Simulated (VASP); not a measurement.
# AlNi (Pm-3m) in VASP: single point with PBE+D3(BJ)

Aim: the single point of AlNi with PBE+D3(BJ).

Program: VASP 6.6.1. These are calculated values, not measurements. Logs are shortened: lines on timing, memory, paths and dates and some standing lists are left out, and cuts for length are marked.

## Step 1: The cell of the first run

The structure is cubic, space group Pm-3m (No. 221). Conventional cell: a = 2.857 Å, b = 2.857 Å, c = 2.857 Å, α = 90.00°, β = 90.00°, γ = 90.00°. Within 3.3 Å of Ni (site symmetry m-3m) lie 8 Al at 2.47 Å and 6 Ni at 2.86 Å. Within 3.3 Å of Al (site symmetry m-3m) lie 8 Ni at 2.47 Å and 6 Al at 2.86 Å.

## Step 2: Single point, PBE+D3(BJ)

INCAR reads:

```
PREC = Accurate
ENCUT = 600
EDIFF = 1E-6
ISMEAR = 0
SIGMA = 0.1
LREAL = False
LASPH = True
NELM = 120
ALGO = Normal
ISIF = 2
LWAVE = False
LCHARG = False
GGA = PE
IVDW = 12
NBANDS = 14
GGA_COMPAT = False
```

KPOINTS reads:

```
Automatic mesh
0
Gamma
  14 14 14
```

POSCAR reads:

```
AlNi
1.0
    2.8569508693      0.0000000000      0.0000000000
    0.0000000000      2.8569508693      0.0000000000
    0.0000000000      0.0000000000      2.8569508693
Ni Al
1 1
Direct
    0.0000000000      0.0000000000      0.0000000000
    0.5000000000      0.5000000000      0.5000000000
```

Potentials or basis: VASP PAW PBE potentials, release 64 (Ni, Al).

Started as:

```console
$ cat potpaw_PBE.64/Ni/POTCAR potpaw_PBE.64/Al/POTCAR > POTCAR
$ mpirun -np 1 vasp_std > vasp.out
```

OUTCAR:

```text
PREC = Accurate
   ENCUT = 600
   EDIFF = 1E-6
   ISMEAR = 0
   LREAL = False
   LASPH = True
   NELM = 120
   ISIF = 2
   GGA = PE
   IVDW = 12
 IVDW          = 12

 ion  position               nearest neighbor table
   1  0.000  0.000  0.000-   2 2.47   2 2.47   2 2.47   2 2.47   2 2.47   2 2.47   2 2.47   2 2.47

   2  0.500  0.500  0.500-   1 2.47   1 2.47   1 2.47   1 2.47   1 2.47   1 2.47   1 2.47   1 2.47

  LATTYP: Found a simple cubic cell.
 ALAT       =     2.8569508693

  Lattice vectors:

 A1 = (   2.8569508693,   0.0000000000,   0.0000000000)
 A2 = (   0.0000000000,   2.8569508693,   0.0000000000)
 A3 = (   0.0000000000,   0.0000000000,   2.8569508693)

Analysis of symmetry for initial positions (statically):
=====================================================================
 Subroutine PRICEL returns:
 Original cell was already a primitive cell.

 Routine SETGRP: Setting up the symmetry group for a
 simple cubic supercell.

 Subroutine GETGRP returns: Found 48 space group operations
 (whereof 48 operations were pure point group operations)
 out of a pool of 48 trial point group operations.

The static configuration has the point symmetry O_h .

Analysis of symmetry for dynamics (positions and initial velocities):
=====================================================================
 Subroutine PRICEL returns:
 Original cell was already a primitive cell.

 Routine SETGRP: Setting up the symmetry group for a
 simple cubic supercell.

 Subroutine GETGRP returns: Found 48 space group operations
 (whereof 48 operations were pure point group operations)
 out of a pool of 48 trial point group operations.

The dynamic configuration has the point symmetry O_h .

 Subroutine INISYM returns: Found 48 space group operations
 (whereof 48 operations are pure point group operations),
 and found     1 'primitive' translations

----------------------------------------------------------------------------------------

                                     Primitive cell

  volume of cell :      23.3189

  direct lattice vectors                    reciprocal lattice vectors
     2.856950869  0.000000000  0.000000000     0.350023520  0.000000000  0.000000000
     0.000000000  2.856950869  0.000000000     0.000000000  0.350023520  0.000000000
     0.000000000  0.000000000  2.856950869     0.000000000  0.000000000  0.350023520

  length of vectors
     2.856950869  2.856950869  2.856950869     0.350023520  0.350023520  0.350023520

  position of ions in fractional coordinates (direct lattice)
     0.000000000  0.000000000  0.000000000
     0.500000000  0.500000000  0.500000000

  ion indices of the primitive-cell ions
   primitive index   ion index
                 1           1
                 2           2

----------------------------------------------------------------------------------------

 KPOINTS: Automatic mesh

Automatic generation of k-mesh.
 Grid dimensions read from file:
 generate k-points for:   14   14   14

 Generating k-lattice:

  Cartesian coordinates                     Fractional coordinates (reciprocal lattice)
     0.025001680  0.000000000  0.000000000     0.071428571  0.000000000  0.000000000
     0.000000000  0.025001680  0.000000000     0.000000000  0.071428571  0.000000000
     0.000000000  0.000000000  0.025001680     0.000000000  0.000000000  0.071428571

  Length of vectors
     0.025001680  0.025001680  0.025001680

  Shift w.r.t. Gamma in fractional coordinates (k-lattice)
     0.000000000  0.000000000  0.000000000

 Subroutine IBZKPT returns following result:
 ===========================================

 Found    120 irreducible k-points:

 Following reciprocal coordinates:
            Coordinates               Weight
  0.000000  0.000000  0.000000      1.000000
  0.071429  0.000000  0.000000      6.000000
  0.142857  0.000000  0.000000      6.000000
  0.214286  0.000000  0.000000      6.000000
  0.285714  0.000000  0.000000      6.000000
  0.357143  0.000000  0.000000      6.000000
[... 16 lines left out ...]
  0.285714  0.214286  0.000000     24.000000
  0.357143  0.214286  0.000000     24.000000
 [... further k-points ...]
   k-points           NKPTS =    120   k-points in BZ     NKDIM =    120   number of bands    NBANDS=     14
   number of dos      NEDOS =    301   number of ions     NIONS =      2
   total plane-waves  NPLWV =  13824
   dimension x,y,z NGX =    24 NGY =   24 NGZ =   24
   dimension x,y,z NGXF=    48 NGYF=   48 NGZF=   48
   ions per type =               1   1
   NGX,Y,Z   is equivalent  to a cutoff of  13.97, 13.97, 13.97 a.u.
   NGXF,Y,Z  is equivalent  to a cutoff of  27.93, 27.93, 27.93 a.u.
 SYSTEM =  unknown system
   PREC   = accura    normal or accurate (medium, high low for compatibility)
   ISTART =      0    job   : 0-new  1-cont  2-samecut
   ICHARG =      2    charge: 1-file 2-atom 10-const
   ISPIN  =      1    spin polarized calculation?
   LNONCOLLINEAR =      F non collinear calculations
   LSORBIT =      F    spin-orbit coupling
   LASPH  =      T    aspherical Exc in radial PAW
   ENCUT  =  600.0 eV  44.10 Ry    6.64 a.u.   5.71  5.71  5.71*2*pi/ulx,y,z
   NELM   =    120;   NELMIN=  2; NELMDL= -5     # of ELM steps
   EDIFF  = 0.1E-05   stopping-criterion for ELM
   LREAL  =      F    real-space projection
[... 7 lines left out ...]
   TEBEG  =    0.0;   TEEND  =   0.0 temperature during run
   PSTRESS=    0.0 pullay stress
   NELECT =      13.0000    total number of electrons
   NUPDOWN=      -1.0000    fix difference up-down
   EMIN   =  10.00;   EMAX   =-10.00  energy-range for DOS
   EFERMI =   0.00;   METHOD = LEGACY
   ISMEAR =     0;   SIGMA  =   0.10  broadening in eV -4-tet -1-fermi 0-gaus
   EFERMI_NEDOS =   21; number of points for ismear=-14 and -15
   IALGO  =     38    algorithm
   IMIX   =      4    mixing-type and parameters
     AMIX     =   0.40;   BMIX     =  1.00
     AMIX_MAG =   1.60;   BMIX_MAG =  1.00
  volume/ion in A,a.u.               =      11.66        78.68
  Fermi-wavevector in a.u.,A,eV,Ry     =   1.347369  2.546158 24.700056  1.815403
  Thomas-Fermi vector in A             =   2.475125
   LORBIT       =      0    0 simple, 1 ext, 2 COOP (PROOUT), +10 PAW based schemes
   GGA     = PE    functional components
   LHFCALC =     F    Hartree Fock is set to
   AEXX    =    0.0000 exact exchange contribution
   IVDW    =    12    specifies the selected vdW correction
   LEPSILON=     F    determine dielectric tensor
   LRPA    =     F    only Hartree local field effects (RPA)
 non-spin polarized calculation
 Gauss-broadening in eV      SIGMA  =   0.10
  energy-cutoff  :      600.00
  volume of cell :       23.32
 maximum number of plane-waves:       804
 NGX is ok and might be reduce to    24

 number of electron      13.0000008 magnetization

 Free energy of the ion-electron system (eV)
  ---------------------------------------------------
  ext. energy  EPLUGINS =         0.00000000
  ---------------------------------------------------
  free energy    TOTEN  =       -10.52159216 eV

  energy without entropy =      -10.51652486  energy(sigma->0) =      -10.51905851

 E-fermi :  10.3310     XC(G=0): -12.1696

 val. band max:       10.3236096135   @ k =   0.3571   0.2143   0.0714
 cond. band min:      10.3328104132   @ k =   0.3571   0.1429   0.1429
 fundamental gap:      0.0092007996
 Fermi energy:        10.3310377460

 k-point     1 :       0.0000    0.0000    0.0000
  band No.  band energies     occupation
      1      -0.9609      2.00000
      2       7.0136      2.00000
      3       7.0136      2.00000
      4       8.7684      2.00000
      5       8.7684      2.00000
      6       8.7684      2.00000
      7      15.9698      0.00000
      8      15.9698      0.00000
      9      15.9698      0.00000
     10      18.5686      0.00000
     11      18.5686      0.00000
     12      24.5607      0.00000
     13      31.5847      0.00000
     14      31.5847      0.00000

 k-point     2 :       0.0714    0.0000    0.0000
  band No.  band energies     occupation
      1      -0.8652      2.00000
      2       7.0069      2.00000
      3       7.0365      2.00000
      4       8.7262      2.00000
      5       8.7262      2.00000
      6       8.7729      2.00000
      7      14.9711      0.00000
      8      16.0963      0.00000
      9      16.0963      0.00000
     10      18.5725      0.00000
     11      19.4766      0.00000
     12      24.8893      0.00000
     13      30.5047      0.00000
     14      30.5047      0.00000

 k-point     3 :       0.1429    0.0000    0.0000
  band No.  band energies     occupation
      1      -0.5796      2.00000
      2       6.9627      2.00000
      3       7.1017      2.00000
      4       8.6123      2.00000
      5       8.6123      2.00000
      6       8.7856      2.00000
      7      13.3498      0.00000
      8      16.4638      0.00000
      9      16.4638      0.00000
     10      18.5836      0.00000
     11      20.7817      0.00000
     12      25.9335      0.00000
     13      28.7503      0.00000
     14      28.7503      0.00000
[... 324 lines left out ...]
 k-point    23 :       0.2857    0.2143    0.0000
  band No.  band energies     occupation
      1       1.3450      2.00000
      2       6.6896      2.00000
      3       7.2356      2.00000
      4       8.0113      2.00000
      5       8.3470      2.00000
      6       8.5497      2.00000
      7      11.0779      0.00000
      8      13.5501      0.00000
      9      18.7991      0.00000
     10      19.3640      0.00000
     11      22.1405      0.00000
     12      25.9138      0.00000
     13      26.4292      0.00000
     14      27.9848      0.00000

 k-point    24 :       0.3571    0.2143    0.0000
  band No.  band energies     occupation
      1       2.1246      2.00000
      2       6.0145      2.00000
      3       7.4110      2.00000
      4       7.9647      2.00000
      5       8.2223      2.00000
      6       8.5703      2.00000
      7      10.2589      1.69225
      8      14.1864      0.00000
      9      18.2971      0.00000
     10      19.6772      0.00000
     11      22.1039      0.00000
     12      24.4352      0.00000
     13      26.7022      0.00000
     14      28.2390      0.00000

 [... further k-points ...]

------------------------ aborting loop because EDIFF is reached ----------------------------------------

 Edisp (eV)   -0.90926

 E8    (eV) :    -0.4009

  FORCE on cell =-STRESS in cart. coord.  units (eV):
  Direction    XX          YY          ZZ          XY          YZ          ZX
  --------------------------------------------------------------------------------------
  -------------------------------------------------------------------------------------
  Total      -0.00514    -0.00514    -0.00514    -0.00000     0.00000     0.00000
  in kB      -0.35309    -0.35309    -0.35309    -0.00000     0.00000     0.00000
  external pressure =       -0.35 kB  Pullay stress =        0.00 kB

 VOLUME and BASIS-vectors are now :
 -----------------------------------------------------------------------------
  energy-cutoff  :      600.00
  volume of cell :       23.32
      direct lattice vectors                 reciprocal lattice vectors
     2.856950869  0.000000000  0.000000000     0.350023520  0.000000000  0.000000000
     0.000000000  2.856950869  0.000000000     0.000000000  0.350023520  0.000000000
     0.000000000  0.000000000  2.856950869     0.000000000  0.000000000  0.350023520

 POSITION                                       TOTAL-FORCE (eV/Angst)
 -----------------------------------------------------------------------------------
      0.00000      0.00000      0.00000         0.000000      0.000000      0.000000
      1.42848      1.42848      1.42848         0.000000      0.000000      0.000000
 -----------------------------------------------------------------------------------
    total drift:                                0.000000      0.000000      0.000000

  FREE ENERGIE OF THE ION-ELECTRON SYSTEM (eV)
  ---------------------------------------------------
  free  energy   TOTEN  =       -11.4308534408 eV

  energy  without entropy=      -11.4257861470  energy(sigma->0) =      -11.42831979
```

It took 32 s on 1 thread of Intel Xeon 8481C, shared host; peak memory 0.18 GiB.

Results:

```yaml
Free_energy: -11.4309 eV
Pressure: 0.0 GPa
Band_gap_on_the_k_mesh: zero (an odd number of electrons rules out a gap without spin polarisation)
Dispersion_energy_per_atom: -0.455 eV
```

Levels at points of the mesh, in eV from the Fermi level:
| k point | band 3 | band 4 | band 5 | band 6 | band 7 | band 8 | band 9 | band 10 | band 11 | band 12 |
| --- | --- | --- | --- | --- | --- | --- | --- | --- | --- | --- |
| (0.00, 0.00, 0.00) | -3.32 | -1.56 | -1.56 | -1.56 | 5.64 | 5.64 | 5.64 | 8.24 | 8.24 | 14.23 |
| (0.50, 0.00, 0.00) | -2.82 | -2.29 | -2.29 | -1.47 | -0.63 | 8.34 | 10.18 | 10.18 | 11.17 | 11.17 |
| (0.50, 0.50, 0.00) | -2.92 | -2.92 | -2.12 | -2.12 | -1.02 | 1.56 | 2.62 | 12.59 | 15.37 | 15.37 |
| (0.50, 0.50, 0.50) | -4.19 | -0.98 | -0.98 | 2.01 | 2.01 | 2.01 | 3.95 | 4.58 | 4.58 | 4.58 |

Spin polarisation is off, so any magnetic state and its effect on volume and gap are missing.
